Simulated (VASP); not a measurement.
# SbI (Pm-3m) in VASP: notebook, part 2 of 3

VASP 6.6.1.

## Step 3: Single point, PBE

This run uses another cell than the first one, of 30.61 Å³/atom.

The input, INCAR:

```
ALGO     = Normal         # electronic algorithm
EDIFF    = 1E-6           # SCF threshold, eV
ENCUT    = 500            # plane-wave cutoff, eV
GGA      = PE             # functional
GGA_COMPAT= F            
ISIF     = 2              # what is computed and relaxed
ISMEAR   = 0              # smearing method
LASPH    = T              # aspherical terms in the spheres
LCHARG   = T              # write CHGCAR
LELF     = T              # ELF
LREAL    = F              # projectors in reciprocal space
LVHAR    = T            
LWAVE    = F              # write WAVECAR
NBANDS   = 13             # bands
NELM     = 120            # most SCF steps
PREC     = Accurate       # precision mode
SIGMA    = 0.1            # smearing width, eV
```

The input, KPOINTS:

```
k-points
0
Gamma
  4 4 4
```

The input, POSCAR:

```
SbI
1.0
    3.9411251000      0.0000000000      0.0000000000
    0.0000000000      3.9411251000      0.0000000000
    0.0000000000      0.0000000000      3.9411251000
Sb I
1 1
Direct
    0.5000000000      0.5000000000      0.5000000000
    0.0000000000      0.0000000000      0.0000000000
```

Potentials or basis: VASP PAW PBE potentials, release 64 (Sb, I).

Command:

```
> cat potpaw_PBE.64/Sb/POTCAR potpaw_PBE.64/I/POTCAR > POTCAR
> mpirun -np 1 vasp_std > vasp.out
```

OUTCAR:

```text
EDIFF = 1E-6
   ENCUT = 500
   GGA = PE
   ISIF = 2
   ISMEAR = 0
   LASPH = T
   LREAL = F
   NELM = 120
   PREC = Accurate

 ion  position               nearest neighbor table
   1  0.500  0.500  0.500-   2 3.41   2 3.41   2 3.41   2 3.41   2 3.41   2 3.41   2 3.41   2 3.41

   2  0.000  0.000  0.000-   1 3.41   1 3.41   1 3.41   1 3.41   1 3.41   1 3.41   1 3.41   1 3.41

  LATTYP: Found a simple cubic cell.
 ALAT       =     3.9411251000

  Lattice vectors:

 A1 = (   3.9411251000,   0.0000000000,   0.0000000000)
 A2 = (   0.0000000000,   3.9411251000,   0.0000000000)
 A3 = (   0.0000000000,   0.0000000000,   3.9411251000)

Analysis of symmetry for initial positions (statically):
=====================================================================
 Subroutine PRICEL returns:
 Original cell was already a primitive cell.

 Routine SETGRP: Setting up the symmetry group for a
 simple cubic supercell.

 Subroutine GETGRP returns: Found 48 space group operations
 (whereof 48 operations were pure point group operations)
 out of a pool of 48 trial point group operations.

The static configuration has the point symmetry O_h .

Analysis of symmetry for dynamics (positions and initial velocities):
=====================================================================
 Subroutine PRICEL returns:
 Original cell was already a primitive cell.

 Routine SETGRP: Setting up the symmetry group for a
 simple cubic supercell.

 Subroutine GETGRP returns: Found 48 space group operations
 (whereof 48 operations were pure point group operations)
 out of a pool of 48 trial point group operations.

The dynamic configuration has the point symmetry O_h .

 Subroutine INISYM returns: Found 48 space group operations
 (whereof 48 operations are pure point group operations),
 and found     1 'primitive' translations

----------------------------------------------------------------------------------------

                                     Primitive cell

  volume of cell :      61.2154

  direct lattice vectors                    reciprocal lattice vectors
     3.941125100  0.000000000  0.000000000     0.253734651  0.000000000  0.000000000
     0.000000000  3.941125100  0.000000000     0.000000000  0.253734651  0.000000000
     0.000000000  0.000000000  3.941125100     0.000000000  0.000000000  0.253734651

  length of vectors
     3.941125100  3.941125100  3.941125100     0.253734651  0.253734651  0.253734651

  position of ions in fractional coordinates (direct lattice)
     0.500000000  0.500000000  0.500000000
     0.000000000  0.000000000  0.000000000

  ion indices of the primitive-cell ions
   primitive index   ion index
                 1           1
                 2           2

----------------------------------------------------------------------------------------

 KPOINTS: k-points

Automatic generation of k-mesh.
[... 26 lines left out ...]
  0.250000  0.250000  0.000000     12.000000
  0.500000  0.250000  0.000000     12.000000
  0.500000  0.500000  0.000000      3.000000
  0.250000  0.250000  0.250000      8.000000
  0.500000  0.250000  0.250000     12.000000
  0.500000  0.500000  0.250000      6.000000
  0.500000  0.500000  0.500000      1.000000
   k-points           NKPTS =     10   k-points in BZ     NKDIM =     10   number of bands    NBANDS=     13
   number of dos      NEDOS =    301   number of ions     NIONS =      2
   total plane-waves  NPLWV =  27000
   dimension x,y,z NGX =    30 NGY =   30 NGZ =   30
   dimension x,y,z NGXF=    60 NGYF=   60 NGZF=   60
   ions per type =               1   1
   NGX,Y,Z   is equivalent  to a cutoff of  12.65, 12.65, 12.65 a.u.
   NGXF,Y,Z  is equivalent  to a cutoff of  25.31, 25.31, 25.31 a.u.
 SYSTEM =  unknown system
   PREC   = accura    normal or accurate (medium, high low for compatibility)
   ISTART =      0    job   : 0-new  1-cont  2-samecut
   ICHARG =      2    charge: 1-file 2-atom 10-const
   ISPIN  =      1    spin polarized calculation?
   LNONCOLLINEAR =      F non collinear calculations
   LSORBIT =      F    spin-orbit coupling
   LASPH  =      T    aspherical Exc in radial PAW
   ENCUT  =  500.0 eV  36.75 Ry    6.06 a.u.   7.19  7.19  7.19*2*pi/ulx,y,z
   NELM   =    120;   NELMIN=  2; NELMDL= -5     # of ELM steps
   EDIFF  = 0.1E-05   stopping-criterion for ELM
   LREAL  =      F    real-space projection
   EDIFFG = 0.1E-04   stopping-criterion for IOM
   NSW    =      0    number of steps for IOM
   IBRION =     -1    ionic relax: 0-MD 1-quasi-New 2-CG
   NFREE  =      0    steps in history (QN), initial steepest desc. (CG)
   ISIF   =      2    stress and relaxation
   ISYM   =      2    0-nonsym 1-usesym 2-fastsym
   POTIM  = 0.5000    time-step for ionic-motion
   TEBEG  =    0.0;   TEEND  =   0.0 temperature during run
   PSTRESS=    0.0 pullay stress
   NELECT =      12.0000    total number of electrons
   NUPDOWN=      -1.0000    fix difference up-down
   EMIN   =  10.00;   EMAX   =-10.00  energy-range for DOS
   EFERMI =   0.00;   METHOD = LEGACY
   ISMEAR =     0;   SIGMA  =   0.10  broadening in eV -4-tet -1-fermi 0-gaus
   EFERMI_NEDOS =   21; number of points for ismear=-14 and -15
   IALGO  =     38    algorithm
   IMIX   =      4    mixing-type and parameters
     AMIX     =   0.40;   BMIX     =  1.00
     AMIX_MAG =   1.60;   BMIX_MAG =  1.00
  volume/ion in A,a.u.               =      30.61       206.55
  Fermi-wavevector in a.u.,A,eV,Ry     =   0.951003  1.797134 12.305189  0.904406
  Thomas-Fermi vector in A             =   2.079432
   LORBIT       =      0    0 simple, 1 ext, 2 COOP (PROOUT), +10 PAW based schemes
   GGA     = PE    functional components
   LHFCALC =     F    Hartree Fock is set to
   AEXX    =    0.0000 exact exchange contribution
   IVDW    =     0    specifies the selected vdW correction
   LEPSILON=     F    determine dielectric tensor
   LRPA    =     F    only Hartree local field effects (RPA)
 non-spin polarized calculation
 Gauss-broadening in eV      SIGMA  =   0.10
  energy-cutoff  :      500.00
  volume of cell :       61.22
 maximum number of plane-waves:      1596
 NGX is ok and might be reduce to    30
   NGX = 15   NGY = 15   NGZ = 15

 number of electron      12.0000000 magnetization

 Free energy of the ion-electron system (eV)
  ---------------------------------------------------
  ext. energy  EPLUGINS =         0.00000000
  ---------------------------------------------------
  free energy    TOTEN  =        -4.77432999 eV

  energy without entropy =       -4.74637739  energy(sigma->0) =       -4.76035369

 E-fermi :   7.5059     XC(G=0):  -9.7135

 val. band max:        7.4716880017   @ k =   0.2500   0.2500   0.2500
 cond. band min:       7.5456650431   @ k =   0.5000   0.2500   0.0000
 fundamental gap:      0.0739770414
 Fermi energy:         7.5058953529

 k-point     1 :       0.0000    0.0000    0.0000
  band No.  band energies     occupation
      1      -7.3021      2.00000
      2      -1.2951      2.00000
      3       3.7934      2.00000
      4       3.7934      2.00000
      5       3.7934      2.00000
      6       9.8134      0.00000
      7       9.8134      0.00000
      8       9.8134      0.00000
      9      10.0897      0.00000
     10      10.0897      0.00000
     11      15.9828      0.00000
     12      16.5304      0.00000
     13      16.5304      0.00000
[... 130 lines left out ...]
  band No.  band energies     occupation
      1      -5.7451      2.00000
      2      -0.9264      2.00000
      3       2.8907      2.00000
      4       2.8907      2.00000
      5       2.8907      2.00000
      6       4.6672      2.00000
      7       4.6672      2.00000
      8       4.6672      2.00000
      9      18.3045      0.00000
     10      18.3045      0.00000
     11      18.3045      0.00000
     12      19.9608      0.00000
     13      19.9608      0.00000

------------------------ aborting loop because EDIFF is reached ----------------------------------------

  FORCE on cell =-STRESS in cart. coord.  units (eV):
  Direction    XX          YY          ZZ          XY          YZ          ZX
  --------------------------------------------------------------------------------------
  -------------------------------------------------------------------------------------
  Total       -0.0673253     -0.0673253     -0.0673253     -0.0000000      0.0000000     -0.0000000
  in kB       -1.7620894     -1.7620894     -1.7620894     -0.0000000      0.0000000     -0.0000000
  external PRESSURE =      -1.7620894 kB  Pullay stress =       0.0000000 kB

 VOLUME and BASIS-vectors are now :
 -----------------------------------------------------------------------------
  energy-cutoff  :      500.00
  volume of cell :       61.22
      direct lattice vectors                 reciprocal lattice vectors
     3.941125100  0.000000000  0.000000000     0.253734651  0.000000000  0.000000000
     0.000000000  3.941125100  0.000000000     0.000000000  0.253734651  0.000000000
     0.000000000  0.000000000  3.941125100     0.000000000  0.000000000  0.253734651

 POSITION                                       TOTAL-FORCE (eV/Angst)
 -----------------------------------------------------------------------------------
      1.97056      1.97056      1.97056         0.000000      0.000000      0.000000
      0.00000      0.00000      0.00000         0.000000      0.000000      0.000000
 -----------------------------------------------------------------------------------
    total drift:                               -0.000000     -0.000000     -0.000000

  FREE ENERGIE OF THE ION-ELECTRON SYSTEM (eV)
  ---------------------------------------------------
  free  energy   TOTEN  =        -4.7743299909 eV

  energy  without entropy=       -4.7463773948  energy(sigma->0) =       -4.76035369
```

It took 10 s on 1 thread of Intel Xeon 8481C, shared host; peak memory 0.16 GiB.

What came out:

```yaml
Free_energy: -4.7743 eV
Pressure: -0.2 GPa
Band_gap_on_the_k_mesh: zero (bands 6 and 7 overlap by 5.15 eV)
```

Caveat: the k points lie up to 0.40 Å⁻¹ apart, too coarse for converged energies and pressures of a metal; spin-orbit coupling is left out, which moves the levels of the heavy elements.

## Step 4: Single point, PBE

This run uses another cell than the first one, of 30.98 Å³/atom.

The input, INCAR:

```
SYSTEM = SbI
PREC = Accurate
ENCUT = 500
EDIFF = 1E-6
ISMEAR = -5
SIGMA = 0.1
LREAL = .False.
LASPH = .True.
NELM = 120
ALGO = Normal
ISIF = 2
LWAVE = .False.
LCHARG = .False.
GGA = PE
NBANDS = 13
GGA_COMPAT = .False.
```

The input, KPOINTS:

```
Automatic mesh
0
Gamma
  14 14 14
  0 0 0
```

The input, POSCAR:

```
SbI
1.0
    3.9569871954      0.0000000000      0.0000000000
    0.0000000000      3.9569871954      0.0000000000
    0.0000000000      0.0000000000      3.9569871954
Sb I
1 1
Direct
    0.5000000000      0.5000000000      0.5000000000
    0.0000000000      0.0000000000      0.0000000000
```

Command:

```
> cat potpaw_PBE.64/Sb/POTCAR potpaw_PBE.64/I/POTCAR > POTCAR
> mpirun -np 1 vasp_std > vasp.out
```

Wall time 66 s (1 thread of Intel Xeon (Emerald Rapids), shared host); peak memory 0.24 GiB.

Results (log left out):

```yaml
Free_energy: -4.7857 eV
Pressure: -0.1 GPa
Band_gap_on_the_k_mesh: zero (bands 6 and 7 overlap by 5.04 eV)
```

Levels at points of the mesh, in eV from the Fermi level:
| k point | band 2 | band 3 | band 4 | band 5 | band 6 | band 7 | band 8 | band 9 | band 10 | band 11 |
| --- | --- | --- | --- | --- | --- | --- | --- | --- | --- | --- |
| (0.00, 0.00, 0.00) | -8.54 | -3.42 | -3.42 | -3.42 | 2.52 | 2.52 | 2.52 | 2.88 | 2.88 | 8.61 |
| (0.50, 0.00, 0.00) | -10.03 | -2.60 | -2.32 | -2.32 | -1.79 | 0.34 | 0.34 | 4.81 | 5.31 | 10.03 |
| (0.50, 0.50, 0.00) | -8.87 | -5.88 | -5.88 | -1.93 | 1.18 | 1.46 | 1.46 | 4.66 | 5.58 | 6.17 |
| (0.50, 0.50, 0.50) | -8.16 | -4.31 | -4.31 | -4.31 | -2.52 | -2.52 | -2.52 | 10.97 | 10.97 | 10.97 |

Caveat: spin-orbit coupling is left out, which moves the levels of the heavy elements; tetrahedron occupations give inexact forces and stress in metals.

(Continued in part 3 of 3.)

The gap in the log of VASP goes by the Fermi energy; the results here count the filled bands.